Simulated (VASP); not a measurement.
Write the native input for VASP 6.6.1 that does the following.

| Property | Result |
| --- | --- |
| Task | single point |
| Functional | LDA |
| Potentials or basis | VASP PAW LDA potentials, release 64 (Si, Ru_pv) |
| Cutoff | 500 eV |
| k mesh | 12 × 12 × 12 |
| Occupations | gaussian, width 0.1 eV |
| Spin | no spin polarisation |
| Dipole correction | no |
| Further INCAR settings | ALGO = Normal; EDIFF = 1e-06; NBANDS = 16 |

The structure of SiRu (vib) lies in POSCAR:

```
SiRu
1.0
    2.8934807152      0.0000000000      0.0000000000
    0.0000000000      2.8934807152      0.0000000000
    0.0000000000      0.0000000000      2.8934807152
Si Ru
1 1
Direct
    0.5000000000      0.5000000000      0.5000000000
    0.0000000000      0.0000000000      0.0000000000
```

One way to write it, as run:

INCAR

```
  PREC = Accurate
  ENCUT = 500
  EDIFF = 1E-6
  ISMEAR = 0
  SIGMA = 0.1
  LREAL = False
  LASPH = True
  NELM = 120
  ALGO = Normal
  ISIF = 2
  LWAVE = False
  LCHARG = False
  GGA = CA
  NBANDS = 16
  GGA_COMPAT = False
```

KPOINTS

```
regular mesh
0
Gamma
  12 12 12
```

Potentials or basis: VASP PAW LDA potentials, release 64 (Si, Ru_pv).

Launch:

```sh
$ cat potpaw_LDA.64/Si/POTCAR potpaw_LDA.64/Ru_pv/POTCAR > POTCAR
$ mpirun -np 1 vasp_std > vasp.out
```

Results of the run:

```
Pressure               : 0.7 GPa
Band gap on the k mesh : zero (band 9 reaches 14.59 eV, above the bottom of band 10 at 13.75 eV)
```

It took 28 s on 1 thread of AMD EPYC 7R43 64-Core Processor (Zen 3), on a shared host, peak memory 0.11 GiB.
